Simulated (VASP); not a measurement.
# Si (a cell with a defect) in VASP: a series of runs

The runs below take Si (a cell with a defect) through single point, with LDA, PBE.

Program: VASP 6.6.1. These are calculated values, not measurements. Logs are shortened: lines on timing, memory, paths and dates and some standing lists are left out, and cuts for length are marked.

### 1 The cell of the first run

The cell holds a defect, 63 atoms: a = 10.866 Å, b = 10.866 Å, c = 10.866 Å, α = 90.00°, β = 90.00°, γ = 90.00°.

### 2 Single point, LDA

INCAR

```
ALGO = Normal ; EDIFF = 1E-6
ENCUT = 400 ; GGA_COMPAT = False
ISIF = 2 ; ISMEAR = -1
ISYM = 0 ; LASPH = True
LCHARG = False ; LREAL = Auto
LWAVE = False ; NBANDS = 163
NELM = 120 ; PREC = Accurate
SIGMA = 0.05
```

KPOINTS

```
Automatic mesh
0
Gamma
  1 1 1
  0.25 0.25 0.25
```

POSCAR

```
Si
1.0
   10.8655790000      0.0000000000      0.0000000000
    0.0000000000     10.8655790000      0.0000000000
    0.0000000000      0.0000000000     10.8655790000
Si
63
Direct
    0.0001400000      0.0002500000      0.0000500000
    0.9992400000      0.9993800000      0.5002600000
    0.9993500000      0.5004200000      0.9992500000
    0.0005100000      0.4996900000      0.4994700000
    0.5003200000      0.9994300000      0.9991800000
    0.4995500000      0.0006600000      0.4994600000
    0.4995800000      0.4997100000      0.0004100000
    0.1249500000      0.1250800000      0.1248500000
    0.1257000000      0.1257900000      0.6230900000
    0.1256900000      0.6233400000      0.1256300000
    0.1252800000      0.6253700000      0.6251400000
    0.6232000000      0.1257900000      0.1256300000
    0.6252400000      0.1254000000      0.6251400000
    0.6252300000      0.6253600000      0.1251900000
    0.5220300000      0.5222800000      0.5218100000
    0.2501800000      0.2502900000      0.9995000000
    0.2521100000      0.2522400000      0.5010100000
    0.2524000000      0.7502900000      0.9979800000
    0.2521400000      0.7465300000      0.4981300000
    0.7501900000      0.2524900000      0.9980200000
    0.7463800000      0.2522800000      0.4981600000
    0.7499800000      0.7501300000      0.9998200000
    0.7406500000      0.7408300000      0.5160500000
    0.3745000000      0.3746300000      0.1259400000
    0.3819500000      0.3820900000      0.6171000000
    0.3760500000      0.8741700000      0.1253800000
    0.3802300000      0.8689600000      0.6227400000
    0.8740400000      0.3761700000      0.1254100000
    0.8688700000      0.3803200000      0.6227600000
    0.8745300000      0.8746600000      0.1255500000
    0.8729500000      0.8730900000      0.6248800000
    0.2501400000      0.9997400000      0.2500600000
    0.2524100000      0.9982200000      0.7500800000
    0.2520700000      0.5012000000      0.2519800000
    0.2521700000      0.4983800000      0.7462800000
    0.7501600000      0.9981800000      0.2523600000
    0.7500000000      0.9999900000      0.7498800000
    0.7463900000      0.4983500000      0.2520400000
    0.7411600000      0.5160400000      0.7410400000
    0.3744800000      0.1261900000      0.3743900000
    0.3760900000      0.1256400000      0.8739100000
    0.3818300000      0.6173600000      0.3817300000
    0.3802600000      0.6229900000      0.8687000000
    0.8740100000      0.1256200000      0.3759900000
    0.8745400000      0.1257200000      0.8744400000
    0.8687500000      0.6229600000      0.3801900000
    0.8731600000      0.6252000000      0.8730700000
    0.9996000000      0.2502700000      0.2500800000
    0.9981200000      0.2524900000      0.7500800000
    0.9980500000      0.7502800000      0.2523600000
    0.9998800000      0.7501400000      0.7498700000
    0.5010900000      0.2522200000      0.2519900000
    0.4982700000      0.2523000000      0.7462700000
    0.4982200000      0.7465400000      0.2520300000
    0.5160700000      0.7410600000      0.7407500000
    0.1260500000      0.3746100000      0.3744000000
    0.1255200000      0.3761900000      0.8739200000
    0.1254700000      0.8741600000      0.3759800000
    0.1256200000      0.8746700000      0.8744300000
    0.6172100000      0.3820200000      0.3817800000
    0.6228700000      0.3803300000      0.8687700000
    0.6228100000      0.8689100000      0.3801600000
    0.6250200000      0.8731900000      0.8729600000
```

Potentials or basis: VASP PAW LDA potentials, release 64 (Si).

Started as:

```sh
$ cat potpaw_LDA.64/Si/POTCAR > POTCAR
$ mpirun -np 1 vasp_std > vasp.out
```

OUTCAR:

```text
EDIFF = 1E-6
   ENCUT = 400
   ISIF = 2
   ISMEAR = -1
   ISYM = 0
   LASPH = True
   LREAL = Auto
   NELM = 120
   PREC = Accurate

 ion  position               nearest neighbor table
   1  0.000  0.000  0.000-   8 2.35  59 2.36  45 2.36  30 2.36
   2  0.999  0.999  0.500-   9 2.36  58 2.36  44 2.36  31 2.37
   3  0.999  0.500  0.999-  10 2.36  28 2.36  57 2.36  47 2.37
   4  0.001  0.500  0.499-  29 2.35  46 2.35  56 2.36  11 2.36
   5  0.500  0.999  0.999-  41 2.36  12 2.36  26 2.36  63 2.37
   6  0.500  0.001  0.499-  27 2.35  62 2.35  40 2.36  13 2.36
   7  0.500  0.500  0.000-  61 2.35  43 2.35  24 2.36  14 2.36
   8  0.125  0.125  0.125-   1 2.35  32 2.36  48 2.36  16 2.36
   9  0.126  0.126  0.623-  17 2.35   2 2.36  33 2.39  49 2.39
  10  0.126  0.623  0.126-  34 2.35   3 2.36  50 2.39  18 2.39
  11  0.125  0.625  0.625-  51 2.35  35 2.35  19 2.35   4 2.36
  12  0.623  0.126  0.126-  52 2.35   5 2.36  36 2.39  20 2.39
  13  0.625  0.125  0.625-  37 2.35  21 2.35  53 2.35   6 2.36
  14  0.625  0.625  0.125-  22 2.35  38 2.35  54 2.35   7 2.36
  15  0.522  0.522  0.522-  42 2.39  60 2.39  25 2.39
  16  0.250  0.250  0.999-  24 2.35   8 2.36  57 2.36  41 2.36
  17  0.252  0.252  0.501-   9 2.35  56 2.35  40 2.35  25 2.36
  18  0.252  0.750  0.998-  59 2.35  26 2.35  10 2.39  43 2.41
  19  0.252  0.747  0.498-  11 2.35  27 2.35  42 2.36  58 2.36
  20  0.750  0.252  0.998-  45 2.35  28 2.35  12 2.39  61 2.41
  21  0.746  0.252  0.498-  13 2.35  29 2.35  60 2.36  44 2.36
  22  0.750  0.750  1.000-  30 2.35  47 2.35  14 2.35  63 2.35
[... 24 lines left out ...]
  47  0.873  0.625  0.873-  39 2.35  51 2.35  22 2.35   3 2.37
  48  1.000  0.250  0.250-  56 2.35   8 2.36  28 2.36  44 2.36
  49  0.998  0.252  0.750-  45 2.35  57 2.35   9 2.39  29 2.41
  50  0.998  0.750  0.252-  30 2.35  58 2.35  10 2.39  46 2.41
  51  1.000  0.750  0.750-  59 2.35  47 2.35  11 2.35  31 2.35
  52  0.501  0.252  0.252-  12 2.35  40 2.35  24 2.35  60 2.36
  53  0.498  0.252  0.746-  13 2.35  61 2.35  25 2.36  41 2.36
  54  0.498  0.747  0.252-  14 2.35  62 2.35  42 2.36  26 2.36
  55  0.516  0.741  0.741-  63 2.35  27 2.40  43 2.40
  56  0.126  0.375  0.374-  34 2.35  17 2.35  48 2.35   4 2.36
  57  0.126  0.376  0.874-  49 2.35   3 2.36  16 2.36  35 2.36
  58  0.125  0.874  0.376-  50 2.35   2 2.36  32 2.36  19 2.36
  59  0.126  0.875  0.874-  33 2.35  18 2.35  51 2.35   1 2.36
  60  0.617  0.382  0.382-  38 2.36  21 2.36  52 2.36  15 2.39
  61  0.623  0.380  0.869-   7 2.35  53 2.35  39 2.40  20 2.41
  62  0.623  0.869  0.380-   6 2.35  54 2.35  23 2.40  36 2.41
  63  0.625  0.873  0.873-  55 2.35  37 2.35  22 2.35   5 2.37

IMPORTANT INFORMATION: All symmetrisations will be switched off!
NOSYMM: (Re-)initialisation of all symmetry stuff for point group C_1.

----------------------------------------------------------------------------------------

                                     Primitive cell

  volume of cell :    1282.7990

  direct lattice vectors                    reciprocal lattice vectors
    10.865579000  0.000000000  0.000000000     0.092033752  0.000000000  0.000000000
     0.000000000 10.865579000  0.000000000     0.000000000  0.092033752  0.000000000
     0.000000000  0.000000000 10.865579000     0.000000000  0.000000000  0.092033752

  length of vectors
    10.865579000 10.865579000 10.865579000     0.092033752  0.092033752  0.092033752

  position of ions in fractional coordinates (direct lattice)
     0.000140000  0.000250000  0.000050000
     0.999240000  0.999380000  0.500260000
     0.999350000  0.500420000  0.999250000
     0.000510000  0.499690000  0.499470000
     0.500320000  0.999430000  0.999180000
     0.499550000  0.000660000  0.499460000
[... 55 lines left out ...]
     0.622810000  0.868910000  0.380160000
     0.625020000  0.873190000  0.872960000

  ion indices of the primitive-cell ions
   primitive index   ion index
                 1           1
                 2           2
                 3           3
                 4           4
                 5           5
                 6           6
[... 55 lines left out ...]
                62          62
                63          63

----------------------------------------------------------------------------------------

 KPOINTS: Automatic mesh

Automatic generation of k-mesh.
 Grid dimensions read from file:
 generate k-points for:    1    1    1

 Generating k-lattice:

  Cartesian coordinates                     Fractional coordinates (reciprocal lattice)
     0.092033752  0.000000000  0.000000000     1.000000000  0.000000000  0.000000000
     0.000000000  0.092033752  0.000000000     0.000000000  1.000000000  0.000000000
     0.000000000  0.000000000  0.092033752     0.000000000  0.000000000  1.000000000

  Length of vectors
     0.092033752  0.092033752  0.092033752

  Shift w.r.t. Gamma in fractional coordinates (k-lattice)
     0.250000000  0.250000000  0.250000000

 Subroutine IBZKPT returns following result:
 ===========================================

 Found      4 irreducible k-points:

 Following reciprocal coordinates:
            Coordinates               Weight
  0.250000  0.250000  0.250000      2.000000
 -0.250000  0.250000  0.250000      2.000000
 -0.250000 -0.250000  0.250000      2.000000
  0.250000 -0.250000  0.250000      2.000000
   k-points           NKPTS =      4   k-points in BZ     NKDIM =      4   number of bands    NBANDS=    163
   number of dos      NEDOS =    301   number of ions     NIONS =     63
   total plane-waves  NPLWV = 373248
   dimension x,y,z NGX =    72 NGY =   72 NGZ =   72
   dimension x,y,z NGXF=   144 NGYF=  144 NGZF=  144
   ions per type =              63
   NGX,Y,Z   is equivalent  to a cutoff of  11.02, 11.02, 11.02 a.u.
   NGXF,Y,Z  is equivalent  to a cutoff of  22.03, 22.03, 22.03 a.u.
 SYSTEM =  unknown system
   PREC   = accura    normal or accurate (medium, high low for compatibility)
   ISTART =      0    job   : 0-new  1-cont  2-samecut
   ICHARG =      2    charge: 1-file 2-atom 10-const
   ISPIN  =      1    spin polarized calculation?
   LNONCOLLINEAR =      F non collinear calculations
   LSORBIT =      F    spin-orbit coupling
   LASPH  =      T    aspherical Exc in radial PAW
   ENCUT  =  400.0 eV  29.40 Ry    5.42 a.u.  17.72 17.72 17.72*2*pi/ulx,y,z
   NELM   =    120;   NELMIN=  2; NELMDL= -5     # of ELM steps
   EDIFF  = 0.1E-05   stopping-criterion for ELM
   LREAL  =      T    real-space projection
   EDIFFG = 0.1E-04   stopping-criterion for IOM
   NSW    =      0    number of steps for IOM
   IBRION =     -1    ionic relax: 0-MD 1-quasi-New 2-CG
   NFREE  =      0    steps in history (QN), initial steepest desc. (CG)
   ISIF   =      2    stress and relaxation
   ISYM   =      0    0-nonsym 1-usesym 2-fastsym
   POTIM  = 0.5000    time-step for ionic-motion
   TEBEG  =    0.0;   TEEND  =   0.0 temperature during run
   PSTRESS=    0.0 pullay stress
   NELECT =     252.0000    total number of electrons
   NUPDOWN=      -1.0000    fix difference up-down
   EMIN   =  10.00;   EMAX   =-10.00  energy-range for DOS
   EFERMI =   0.00;   METHOD = LEGACY
   ISMEAR =    -1;   SIGMA  =   0.05  broadening in eV -4-tet -1-fermi 0-gaus
   EFERMI_NEDOS =   21; number of points for ismear=-14 and -15
   IALGO  =     38    algorithm
   IMIX   =      4    mixing-type and parameters
     AMIX     =   0.40;   BMIX     =  1.00
     AMIX_MAG =   1.60;   BMIX_MAG =  1.00
  volume/ion in A,a.u.               =      20.36       137.41
  Fermi-wavevector in a.u.,A,eV,Ry     =   0.951675  1.798406 12.322605  0.905686
  Thomas-Fermi vector in A             =   2.080167
   LORBIT       =      0    0 simple, 1 ext, 2 COOP (PROOUT), +10 PAW based schemes
   GGA     = CA    functional components
   LHFCALC =     F    Hartree Fock is set to
   AEXX    =    0.0000 exact exchange contribution
   IVDW    =     0    specifies the selected vdW correction
   LEPSILON=     F    determine dielectric tensor
   LRPA    =     F    only Hartree local field effects (RPA)
 non-spin polarized calculation
  energy-cutoff  :      400.00
  volume of cell :     1282.80
 maximum number of plane-waves:     23294
 NGX is ok and might be reduce to    70

 number of electron     251.9999975 magnetization

 Free energy of the ion-electron system (eV)
  ---------------------------------------------------
  ext. energy  EPLUGINS =         0.00000000
  ---------------------------------------------------
  free energy    TOTEN  =      -371.59196037 eV

  energy without entropy =     -371.58260956  energy(sigma->0) =     -371.58728497

 E-fermi :   5.6271     XC(G=0):  -9.5564

 val. band max:        5.3991342260   @ k =   0.2500  -0.2500   0.2500
 cond. band min:       5.8551720657   @ k =  -0.2500  -0.2500   0.2500
 fundamental gap:      0.4560378397
 Fermi energy:         5.6271451511

 k-point     1 :       0.2500    0.2500    0.2500
  band No.  band energies     occupation
      1      -6.0671      2.00000
      2      -5.5380      2.00000
      3      -5.5377      2.00000
      4      -5.5151      2.00000
      5      -5.0324      2.00000
      6      -5.0321      2.00000
[... 553 lines left out ...]
    137       7.4113      0.00000
    138       7.4342      0.00000
 [bands above 138 left out]

------------------------ aborting loop because EDIFF is reached ----------------------------------------

  FORCE on cell =-STRESS in cart. coord.  units (eV):
  Direction    XX          YY          ZZ          XY          YZ          ZX
  --------------------------------------------------------------------------------------
  -------------------------------------------------------------------------------------
  Total      -22.5244785    -22.5347145    -22.5143140      1.4743831      1.5078795      1.5405749
  in kB      -28.1323950    -28.1451794    -28.1196999      1.8414601      1.8832961      1.9241316
  external PRESSURE =     -28.1324247 kB  Pullay stress =       0.0000000 kB

 VOLUME and BASIS-vectors are now :
 -----------------------------------------------------------------------------
  energy-cutoff  :      400.00
  volume of cell :     1282.80
      direct lattice vectors                 reciprocal lattice vectors
    10.865579000  0.000000000  0.000000000     0.092033752  0.000000000  0.000000000
     0.000000000 10.865579000  0.000000000     0.000000000  0.092033752  0.000000000
     0.000000000  0.000000000 10.865579000     0.000000000  0.000000000  0.092033752

 POSITION                                       TOTAL-FORCE (eV/Angst)
 -----------------------------------------------------------------------------------
      0.00152      0.00272      0.00054        -0.051881     -0.051242     -0.050810
     10.85732     10.85884      5.43561         0.023573      0.023840     -0.154214
     10.85852      5.43735     10.85743         0.023235     -0.151676      0.022562
      0.00554      5.42942      5.42703        -0.059106      0.015511      0.014697
      5.43627     10.85939     10.85667        -0.152367      0.023596      0.025084
      5.42790      0.00717      5.42692         0.015987     -0.061050      0.015443
[... 55 lines left out ...]
      6.76719      9.44121      4.13066         0.236184      0.084197     -0.007152
      6.79120      9.48771      9.48522         0.201497     -0.002112     -0.001304
 -----------------------------------------------------------------------------------
    total drift:                               -0.004786     -0.007889     -0.005510

  FREE ENERGIE OF THE ION-ELECTRON SYSTEM (eV)
  ---------------------------------------------------
  free  energy   TOTEN  =      -371.5919603709 eV

  energy  without entropy=     -371.5826095649  energy(sigma->0) =     -371.58728497
```

Wall time 15 min (1 thread of Oxide Virtual Turin-like, shared host); peak memory 0.7 GiB.

Results:

```yaml
Free_energy: -371.5920 eV
Pressure: -2.8 GPa
Largest_force: 0.441 eV/Å
Band_gap_on_the_k_mesh: 0.46 eV
```

Forces on the atoms (eV/Å):
```
Si  -0.052 -0.051 -0.051
Si   0.024  0.024 -0.154
Si   0.023 -0.152  0.023
Si  -0.059  0.016  0.015
Si  -0.152  0.024  0.025
Si   0.016 -0.061  0.015
Si   0.014  0.014 -0.060
Si   0.021  0.021  0.021
Si  -0.003 -0.003  0.399
Si  -0.003  0.399 -0.004
Si  -0.004 -0.060 -0.061
Si   0.399 -0.004 -0.004
Si  -0.060 -0.004 -0.060
Si  -0.060 -0.059 -0.003
Si  -0.191 -0.193 -0.189
Si  -0.041 -0.041 -0.014
Si  -0.012 -0.012 -0.333
Si   0.000 -0.198 -0.031
Si  -0.007  0.072  0.051
Si  -0.199 -0.001 -0.031
Si   0.071 -0.005  0.050
Si   0.011  0.010  0.011
Si  -0.151 -0.151 -0.379
Si   0.056  0.055 -0.012
Si   0.042  0.042  0.363
Si  -0.016 -0.016 -0.002
Si  -0.008  0.084  0.235
Si  -0.017 -0.015 -0.002
Si   0.084 -0.008  0.235
Si   0.052  0.051  0.025
Si  -0.001 -0.002  0.201
Si  -0.040 -0.015 -0.040
Si   0.001 -0.032 -0.198
Si  -0.012 -0.334 -0.013
Si  -0.007  0.051  0.072
Si  -0.198 -0.032 -0.001
Si   0.010  0.011  0.012
Si   0.072  0.051 -0.006
Si  -0.157 -0.381 -0.156
Si   0.054 -0.012  0.054
Si  -0.017  0.000 -0.018
Si   0.044  0.366  0.042
Si  -0.008  0.236  0.083
Si  -0.017 -0.002 -0.016
Si   0.052  0.024  0.051
Si   0.084  0.235 -0.010
Si   0.000  0.200 -0.001
Si  -0.014 -0.041 -0.041
Si  -0.032  0.000 -0.197
Si  -0.032 -0.199 -0.001
Si   0.012  0.010  0.012
Si  -0.334 -0.012 -0.012
Si   0.050 -0.006  0.072
Si   0.050  0.071 -0.007
Si  -0.381 -0.155 -0.152
Si  -0.013  0.055  0.055
Si  -0.001 -0.016 -0.018
Si  -0.001 -0.016 -0.016
Si   0.024  0.052  0.051
Si   0.365  0.044  0.043
Si   0.235 -0.008  0.084
Si   0.236  0.084 -0.007
Si   0.201 -0.002 -0.001
```

Stress tensor (GPa, compression positive):
```
-2.81  0.18  0.19
 0.18 -2.81  0.19
 0.19  0.19 -2.81
```

[end of part 1 of 2]
